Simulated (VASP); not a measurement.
Input of a VASP 6.6.1 run:

File INCAR:

```
SYSTEM = Ti8O17
ALGO = Normal ; EDIFF = 1E-6
ENCUT = 520 ; GGA = PE
GGA_COMPAT = .False. ; ISIF = 2
ISMEAR = -1 ; LASPH = .True.
LCHARG = .False. ; LREAL = .False.
LWAVE = .False. ; NBANDS = 117
NELECT = 200.0 ; NELM = 120
PREC = Accurate ; SIGMA = 0.01
```

The input KPOINTS:

```
k-points
0
Gamma
  1 1 1
  0 0 0
```

File POSCAR:

```
Ti8O17
1.0
    0.0000000000     -7.5970067500      0.0000000000
    7.5970067500      0.0000000000      0.0000000000
   -1.8992516900      1.8992516900      4.8515712600
Ti O
8 17
Direct
   -0.0054629024     -0.0150604982     -0.0180316840
    0.3592421945      0.1291663162      0.5075553605
    0.0415722325      0.5022168146     -0.0079254736
    0.3717668747      0.6317347890      0.5168243164
    0.5046578490      0.0092913021      0.0102403937
    0.8646709174      0.1177485851      0.4989026998
    0.4594686127      0.4977243376     -0.0069979391
    0.8547075809      0.5975087835      0.4437591215
    0.5254019245      0.2233469079      0.9315031683
    0.0926774145      0.0753796808      0.3960685924
    0.2715355978      0.0395031595      0.1008011578
    0.4139275288      0.3871742289      0.5766603952
    0.4966643453      0.7231161646      0.9135700091
    0.1125607803      0.5516302862      0.3934665488
    0.2965899368      0.6565961985      0.1697435647
    0.3665717108      0.9060722187      0.6260085315
    0.9519435804      0.2022813532      0.8982710480
    0.5961312969      0.0698366481      0.4152932920
    0.7729850027      0.0007617847      0.0885113249
    0.8760209356      0.3785051212      0.5638868015
    0.9841151032      0.7102016964      0.8874032286
    0.5952520161      0.5743225888      0.3913886653
    0.7893631390      0.5216586250      0.0740681690
    0.8939358265      0.8728217212      0.5717475538
    0.2240684645      0.3568411516      0.8605245139
```

Potentials or basis: VASP PAW PBE potentials, release 64 (Ti_sv, O).

The run is started by

```console
$ cat potpaw_PBE.64/Ti_sv/POTCAR potpaw_PBE.64/O/POTCAR > POTCAR
$ mpirun -np 1 vasp_gam > vasp.out
```

(1) Predict the largest force.

Results:

(1) 0.134 eV/Å.

Caveat: the k points lie up to 1.28 Å⁻¹ apart, too coarse for converged energies, forces and pressures; the cell carries a net charge on a neutralising background, which shifts energy and pressure.

The PBE single point behind this (25 atoms in its input) needed 66 s on one MPI rank of Intel Xeon 8481C. The host was shared with other jobs.
